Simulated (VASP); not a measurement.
# SbPt (Fm-3m) in VASP: a series of runs

Runs on SbPt. Level: PBE. Tasks: single point, relaxation of cell and atoms.

Everything below comes from runs of VASP 6.6.1. Logs are shortened: lines on timing, memory, paths and dates and some standing lists are left out, and cuts for length are marked.

### 1 The cell of the first run

It takes space group Fm-3m (No. 225, cubic). The conventional cell has a = 5.547 Å, b = 5.547 Å, c = 5.547 Å, α = 90.00°, β = 90.00°, γ = 90.00°. Within 3.7 Å of Pt (site symmetry m-3m) lie 6 Sb at 2.77 Å. Sb (site symmetry m-3m) has 6 Pt at 2.77 Å within 3.7 Å.

### 2 Single point, PBE

Contents of INCAR:

```
SYSTEM = SbPt
  ALGO = Normal
  EDIFF = 1E-6
  ENCUT = 500
  GGA = PE
  GGA_COMPAT = .False.
  ISIF = 2
  ISMEAR = 1
  LASPH = .True.
  LCHARG = .False.
  LREAL = .False.
  LWAVE = .False.
  NBANDS = 14
  NELM = 120
  PREC = Accurate
  SIGMA = 0.0709
```

Contents of KPOINTS:

```
k-points
0
Gamma
  8 8 8
  0 0 0
```

Contents of POSCAR:

```
SbPt
1.0
    0.0000000000      2.7734559692      2.7734559692
    2.7734559692      0.0000000000      2.7734559692
    2.7734559692      2.7734559692      0.0000000000
Pt Sb
1 1
Direct
    0.0000000000      0.0000000000      0.0000000000
    0.5000000000      0.5000000000      0.5000000000
```

Potentials or basis: VASP PAW PBE potentials, release 64 (Pt, Sb).

The run is started by

```bash
$ cat potpaw_PBE.64/Pt/POTCAR potpaw_PBE.64/Sb/POTCAR > POTCAR
$ mpirun -np 1 vasp_std > vasp.out
```

OUTCAR:

```text
SYSTEM = SbPt
   EDIFF = 1E-6
   ENCUT = 500
   GGA = PE
   ISIF = 2
   ISMEAR = 1
   LASPH = .True.
   LREAL = .False.
   NELM = 120
   PREC = Accurate

 ion  position               nearest neighbor table
   1  0.000  0.000  0.000-   2 2.77   2 2.77   2 2.77   2 2.77   2 2.77   2 2.77
   2  0.500  0.500  0.500-   1 2.77   1 2.77   1 2.77   1 2.77   1 2.77   1 2.77

  LATTYP: Found a face centered cubic cell.
 ALAT       =     5.5469119384

  Lattice vectors:

 A1 = (   0.0000000000,   2.7734559692,   2.7734559692)
 A2 = (   2.7734559692,   0.0000000000,   2.7734559692)
 A3 = (   2.7734559692,   2.7734559692,   0.0000000000)

Analysis of symmetry for initial positions (statically):
=====================================================================
 Subroutine PRICEL returns:
 Original cell was already a primitive cell.

 Routine SETGRP: Setting up the symmetry group for a
 face centered cubic supercell.

 Subroutine GETGRP returns: Found 48 space group operations
 (whereof 48 operations were pure point group operations)
 out of a pool of 48 trial point group operations.

The static configuration has the point symmetry O_h .

Analysis of symmetry for dynamics (positions and initial velocities):
=====================================================================
 Subroutine PRICEL returns:
 Original cell was already a primitive cell.

 Routine SETGRP: Setting up the symmetry group for a
 face centered cubic supercell.

 Subroutine GETGRP returns: Found 48 space group operations
 (whereof 48 operations were pure point group operations)
 out of a pool of 48 trial point group operations.

The dynamic configuration has the point symmetry O_h .

 Subroutine INISYM returns: Found 48 space group operations
 (whereof 48 operations are pure point group operations),
 and found     1 'primitive' translations

----------------------------------------------------------------------------------------

                                     Primitive cell

  volume of cell :      42.6672

  direct lattice vectors                    reciprocal lattice vectors
     0.000000000  2.773455969  2.773455969    -0.180280490  0.180280490  0.180280490
     2.773455969  0.000000000  2.773455969     0.180280490 -0.180280490  0.180280490
     2.773455969  2.773455969  0.000000000     0.180280490  0.180280490 -0.180280490

  length of vectors
     3.922259046  3.922259046  3.922259046     0.312254968  0.312254968  0.312254968

  position of ions in fractional coordinates (direct lattice)
     0.000000000  0.000000000  0.000000000
     0.500000000  0.500000000  0.500000000

  ion indices of the primitive-cell ions
   primitive index   ion index
                 1           1
                 2           2

----------------------------------------------------------------------------------------

 KPOINTS: k-points

Automatic generation of k-mesh.
 Grid dimensions read from file:
 generate k-points for:    8    8    8

 Generating k-lattice:

  Cartesian coordinates                     Fractional coordinates (reciprocal lattice)
    -0.022535061  0.022535061  0.022535061     0.125000000  0.000000000  0.000000000
     0.022535061 -0.022535061  0.022535061     0.000000000  0.125000000  0.000000000
     0.022535061  0.022535061 -0.022535061     0.000000000  0.000000000  0.125000000

  Length of vectors
     0.039031871  0.039031871  0.039031871

  Shift w.r.t. Gamma in fractional coordinates (k-lattice)
     0.000000000  0.000000000  0.000000000

 Subroutine IBZKPT returns following result:
 ===========================================

 Found     29 irreducible k-points:

 Following reciprocal coordinates:
            Coordinates               Weight
  0.000000  0.000000  0.000000      1.000000
  0.125000  0.000000  0.000000      8.000000
  0.250000  0.000000  0.000000      8.000000
  0.375000  0.000000  0.000000      8.000000
  0.500000  0.000000  0.000000      4.000000
  0.125000  0.125000  0.000000      6.000000
[... 16 lines left out ...]
  0.500000  0.250000  0.125000     48.000000
 -0.375000  0.250000  0.125000     24.000000
 [... further k-points ...]
   k-points           NKPTS =     29   k-points in BZ     NKDIM =     29   number of bands    NBANDS=     14
   number of dos      NEDOS =    301   number of ions     NIONS =      2
   total plane-waves  NPLWV =  27000
   dimension x,y,z NGX =    30 NGY =   30 NGZ =   30
   dimension x,y,z NGXF=    60 NGYF=   60 NGZF=   60
   ions per type =               1   1
   NGX,Y,Z   is equivalent  to a cutoff of  12.72, 12.72, 12.72 a.u.
   NGXF,Y,Z  is equivalent  to a cutoff of  25.43, 25.43, 25.43 a.u.
 SYSTEM =  SbPt
   PREC   = accura    normal or accurate (medium, high low for compatibility)
   ISTART =      0    job   : 0-new  1-cont  2-samecut
   ICHARG =      2    charge: 1-file 2-atom 10-const
   ISPIN  =      1    spin polarized calculation?
   LNONCOLLINEAR =      F non collinear calculations
   LSORBIT =      F    spin-orbit coupling
   LASPH  =      T    aspherical Exc in radial PAW
   ENCUT  =  500.0 eV  36.75 Ry    6.06 a.u.   7.15  7.15  7.15*2*pi/ulx,y,z
   NELM   =    120;   NELMIN=  2; NELMDL= -5     # of ELM steps
   EDIFF  = 0.1E-05   stopping-criterion for ELM
   LREAL  =      F    real-space projection
   EDIFFG = 0.1E-04   stopping-criterion for IOM
   NSW    =      0    number of steps for IOM
   IBRION =     -1    ionic relax: 0-MD 1-quasi-New 2-CG
   NFREE  =      0    steps in history (QN), initial steepest desc. (CG)
   ISIF   =      2    stress and relaxation
   ISYM   =      2    0-nonsym 1-usesym 2-fastsym
   POTIM  = 0.5000    time-step for ionic-motion
   TEBEG  =    0.0;   TEEND  =   0.0 temperature during run
   PSTRESS=    0.0 pullay stress
   NELECT =      15.0000    total number of electrons
   NUPDOWN=      -1.0000    fix difference up-down
   EMIN   =  10.00;   EMAX   =-10.00  energy-range for DOS
   EFERMI =   0.00;   METHOD = LEGACY
   ISMEAR =     1;   SIGMA  =   0.07  broadening in eV -4-tet -1-fermi 0-gaus
   EFERMI_NEDOS =   21; number of points for ismear=-14 and -15
   IALGO  =     38    algorithm
   IMIX   =      4    mixing-type and parameters
     AMIX     =   0.40;   BMIX     =  1.00
     AMIX_MAG =   1.60;   BMIX_MAG =  1.00
  volume/ion in A,a.u.               =      21.33       143.97
  Fermi-wavevector in a.u.,A,eV,Ry     =   1.155422  2.183431 18.163779  1.335000
  Thomas-Fermi vector in A             =   2.292051
   LORBIT       =      0    0 simple, 1 ext, 2 COOP (PROOUT), +10 PAW based schemes
   GGA     = PE    functional components
   LHFCALC =     F    Hartree Fock is set to
   AEXX    =    0.0000 exact exchange contribution
   IVDW    =     0    specifies the selected vdW correction
   LEPSILON=     F    determine dielectric tensor
   LRPA    =     F    only Hartree local field effects (RPA)
 non-spin polarized calculation
 Methfessel and Paxton  Order N= 1 SIGMA  =   0.07
  energy-cutoff  :      500.00
  volume of cell :       42.67
 maximum number of plane-waves:      1106
 NGX is ok and might be reduce to    30
   NGX = 15   NGY = 15   NGZ = 15

 number of electron      14.9999999 magnetization

 Free energy of the ion-electron system (eV)
  ---------------------------------------------------
  ext. energy  EPLUGINS =         0.00000000
  ---------------------------------------------------
  free energy    TOTEN  =       -10.82132487 eV

  energy without entropy =      -10.82033630  energy(sigma->0) =      -10.82099535

 E-fermi :   8.8866     XC(G=0): -11.2429

 val. band max:        8.8674830951   @ k =  -0.3750   0.2500   0.0000
 cond. band min:       8.9998111632   @ k =   0.1250   0.0000   0.0000
 fundamental gap:      0.1323280682
 Fermi energy:         8.8866050001

 k-point     1 :       0.0000    0.0000    0.0000
  band No.  band energies     occupation
      1      -3.1070      2.00000
      2       5.8204      2.00000
      3       5.8204      2.00000
      4       5.8204      2.00000
      5       5.8804      2.00000
      6       5.8804      2.00000
      7      10.2568     -0.00000
      8      10.2568     -0.00000
      9      10.2568     -0.00000
     10      13.5764      0.00000
     11      17.0404      0.00000
     12      19.4132      0.00000
     13      19.4132      0.00000
     14      19.4132      0.00000

 k-point     2 :       0.1250    0.0000    0.0000
  band No.  band energies     occupation
      1      -2.8750      2.00000
      2       5.5746      2.00000
      3       5.5746      2.00000
      4       5.6033      2.00000
      5       5.9225      2.00000
      6       5.9225      2.00000
      7       8.9998     -0.04644
      8      10.7293      0.00000
      9      10.7293      0.00000
     10      14.8383      0.00000
     11      16.7356      0.00000
     12      18.3997      0.00000
     13      18.4276      0.00000
     14      18.4276      0.00000

 k-point     3 :       0.2500    0.0000    0.0000
  band No.  band energies     occupation
      1      -2.2024      2.00000
      2       4.6915      2.00000
      3       5.0127      2.00000
      4       5.0127      2.00000
      5       6.1591      2.00000
      6       6.1591      2.00000
      7       7.5889      2.00000
      8      11.7709      0.00000
      9      11.7709      0.00000
     10      14.7312      0.00000
     11      16.8601      0.00000
     12      16.8601      0.00000
     13      17.3744      0.00000
     14      18.6265      0.00000
[... 324 lines left out ...]
 k-point    23 :       0.5000    0.2500    0.1250
  band No.  band energies     occupation
      1      -0.9386      2.00000
      2       3.2807      2.00000
      3       4.6444      2.00000
      4       4.8460      2.00000
      5       6.3638      2.00000
      6       6.6335      2.00000
      7       7.2407      2.00000
      8       9.4273     -0.00000
      9      11.2021      0.00000
     10      14.3591      0.00000
     11      15.5531      0.00000
     12      17.3312      0.00000
     13      19.1361      0.00000
     14      20.6028      0.00000

 k-point    24 :      -0.3750    0.2500    0.1250
  band No.  band energies     occupation
      1      -0.4863      2.00000
      2       2.8698      2.00000
      3       4.5398      2.00000
      4       4.6460      2.00000
      5       6.5422      2.00000
      6       6.6204      2.00000
      7       6.8909      2.00000
      8      10.1352     -0.00000
      9      10.2645     -0.00000
     10      14.7578      0.00000
     11      15.2245      0.00000
     12      18.0960      0.00000
     13      18.8741      0.00000
     14      20.9145      0.00000

 [... further k-points ...]
[... 5 lines left out ...]
  --------------------------------------------------------------------------------------
  -------------------------------------------------------------------------------------
  Total       -0.0977540     -0.0977540     -0.0977540     -0.0000000     -0.0000000      0.0000000
  in kB       -3.6707212     -3.6707212     -3.6707212     -0.0000000     -0.0000000      0.0000000
  external PRESSURE =      -3.6707212 kB  Pullay stress =       0.0000000 kB

 VOLUME and BASIS-vectors are now :
 -----------------------------------------------------------------------------
  energy-cutoff  :      500.00
  volume of cell :       42.67
      direct lattice vectors                 reciprocal lattice vectors
     0.000000000  2.773455969  2.773455969    -0.180280490  0.180280490  0.180280490
     2.773455969  0.000000000  2.773455969     0.180280490 -0.180280490  0.180280490
     2.773455969  2.773455969  0.000000000     0.180280490  0.180280490 -0.180280490

 POSITION                                       TOTAL-FORCE (eV/Angst)
 -----------------------------------------------------------------------------------
      0.00000      0.00000      0.00000        -0.000000      0.000000     -0.000000
      2.77346      2.77346      2.77346         0.000000     -0.000000      0.000000
 -----------------------------------------------------------------------------------
    total drift:                               -0.000000      0.000000      0.000000

  FREE ENERGIE OF THE ION-ELECTRON SYSTEM (eV)
  ---------------------------------------------------
  free  energy   TOTEN  =       -10.8213248687 eV

  energy  without entropy=      -10.8203362980  energy(sigma->0) =      -10.82099535
```

It took 31 s on 1 thread of Intel Xeon 8259CL, shared host; peak memory 0.17 GiB.

What came out:

| Property | Result |
| --- | --- |
| Free energy | -10.8213 eV |
| Pressure | -0.4 GPa |

Caveat: spin-orbit coupling is left out, which moves the levels of the heavy elements.

### 3 Relaxation of cell and atoms, PBE

This run uses another cell than the first one, of 22.39 Å³/atom, 1.050 times its volume.

Contents of INCAR:

```
PREC = Accurate
ENCUT = 500
EDIFF = 1E-7
ISMEAR = 1
SIGMA = 0.0709
LREAL = F
LASPH = T
NELM = 120
ALGO = Normal
ISIF = 3
LWAVE = F
LCHARG = F
GGA = PE
IBRION = 2
NSW = 60
EDIFFG = -0.03
GGA_COMPAT = F
NELMIN = 4
```

Contents of KPOINTS:

```
regular mesh
0
Gamma
  8 8 8
```

Contents of POSCAR:

```
SbPt
1.0
    0.0000000000      2.8185200000      2.8185200000
    2.8185200000      0.0000000000      2.8185200000
    2.8185200000      2.8185200000      0.0000000000
Pt Sb
1 1
Direct
    0.0000000000      0.0000000000      0.0000000000
    0.5000000000      0.5000000000      0.5000000000
```

Potentials or basis: VASP PAW PBE potentials, release 64 (Pt, Sb).

The run is started by

```bash
$ cat potpaw_PBE.64/Pt/POTCAR potpaw_PBE.64/Sb/POTCAR > POTCAR
$ mpirun -np 1 vasp_std > vasp.out
```

Wall time 73 s (1 thread of Intel Xeon 8259CL, shared host); peak memory 0.18 GiB.

The run converged. Its results:

- Free energy: -10.8221 eV
- Relaxed volume: 21.28 Å³/atom
- Relaxed cell: a = 3.919 Å, b = 3.919 Å, c = 3.919 Å, α = 60.00°, β = 60.00°, γ = 60.00°
- Space group after relaxing (to 0.05 Å): Fm-3m (No. 225)
- Energy gained by relaxing: 20.7 meV/atom
- Ionic steps: 3
- Pressure after relaxing: -0.1 GPa

The path:
```csv
step,energy change (eV),largest force (eV/Å),pressure (GPa),volume (Å³)
1,0.0000,0.0000,-5.58,44.78
2,0.0297,0.0000,9.29,39.92
3,-0.0413,0.0000,-0.08,42.56
```

Final structure:
```
Pt Sb
1.0
     0.00000    2.77123    2.77123
     2.77123    0.00000    2.77123
     2.77123    2.77123    0.00000
Pt Sb
1 1
Direct
  0.00000 0.00000 0.00000
  0.50000 0.50000 0.50000
```

Levels at points of the mesh, in eV from the Fermi level:
```csv
k point,band 3,band 4,band 5,band 6,band 7,band 8,band 9,band 10,band 11
"(0.00, 0.00, 0.00)",-3.08,-3.08,-3.02,-3.02,1.37,1.37,1.37,4.72,8.15
"(0.50, 0.00, 0.00)",-4.49,-4.49,-2.36,-2.36,-1.91,4.32,4.72,4.72,5.74
"(0.50, 0.50, 0.00)",-3.80,-2.64,-2.04,-2.04,-1.44,-1.30,-1.30,1.09,7.43
```

Caveat: spin-orbit coupling is left out, which moves the levels of the heavy elements.
